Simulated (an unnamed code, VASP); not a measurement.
This is a calculation of CaS for VASP 6.6.1.

File INCAR:

```
  ALGO = Normal
  EDIFF = 1E-6
  ENCUT = 500
  GGA = PE
  GGA_COMPAT = False
  ISIF = 2
  ISMEAR = -1
  LASPH = True
  LCHARG = False
  LREAL = False
  LWAVE = False
  NBANDS = 15
  NELM = 120
  PREC = Accurate
  SIGMA = 0.05
```

The input KPOINTS:

```
k-points
0
Gamma
  6 6 6
```

POSCAR

```
CaS
1.0
    0.0000000000      2.8430000000      2.8430000000
    2.8430000000      0.0000000000      2.8430000000
    2.8430000000      2.8430000000      0.0000000000
Ca S
1 1
Direct
    0.0000000000      0.0000000000      0.0000000000
    0.5000000000      0.5000000000      0.5000000000
```

Potentials or basis: VASP PAW PBE potentials, release 64 (Ca_sv, S).

Launch:

```sh
$ cat potpaw_PBE.64/Ca_sv/POTCAR potpaw_PBE.64/S/POTCAR > POTCAR
$ mpirun -np 1 vasp_std > vasp.out
```

Question: Translate it to the unnamed code. Potentials there: all-electron PAW datasets made for the crystal.

Answer: As run (the cutoff follows the program's own potentials):

Contents of input.yaml:

```yaml
crystal:
  lattice:
    - [0.0, 2.843, 2.843]
    - [2.843, 0.0, 2.843]
    - [2.843, 2.843, 0.0]
  atoms:
    - { symbol: Ca, position: [0.0, 0.0, 0.0] }
    - { symbol: S, position: [0.5, 0.5, 0.5] }
kpoints:
  mp_grid: { grid: [6, 6, 6] }
scf:
  occupations: { method: fermi_dirac, width: 0.05 }
hamiltonian:
  xc: pbe
  pseudopotentials: { kind: all_electron, datasets: crystal }
output:
  forces: true
  stress: true
  eigenvalues: true
```

Potentials or basis: all-electron PAW datasets made for the crystal.

Launch:

```sh
$ dft run input.yaml --threads 1 --pin off --max-ram 3072MiB --backend cpu --events-out ev --progress --plain --runs-dir out
```

Both were run:

|  | VASP | unnamed code | unnamed code less VASP |
| --- | --- | --- | --- |
| gap on the k mesh at the Fermi level (eV) | 2.35 | 2.35 | +0.006 |
| least direct gap on the mesh (eV) | 3.16 | 3.16 | +0.006 |
| pressure (GPa) | 1.0 | 0.8 | -0.16 |

The unnamed code ran all-electron here, and VASP with PAW potentials.

How long it took:

- unnamed code: 2.3 s of wall time on 1 thread of an Arm Neoverse V2, started by `dft run input.yaml --threads 1 --pin off --max-ram 3072MiB --backend cpu --events-out ev --progress --plain --runs-dir out`.

Each time is that of a single run on a shared host, so it is rough. A run may also have computed things that aren't shown. The unnamed code was a development build. These times show the scale of the cost.
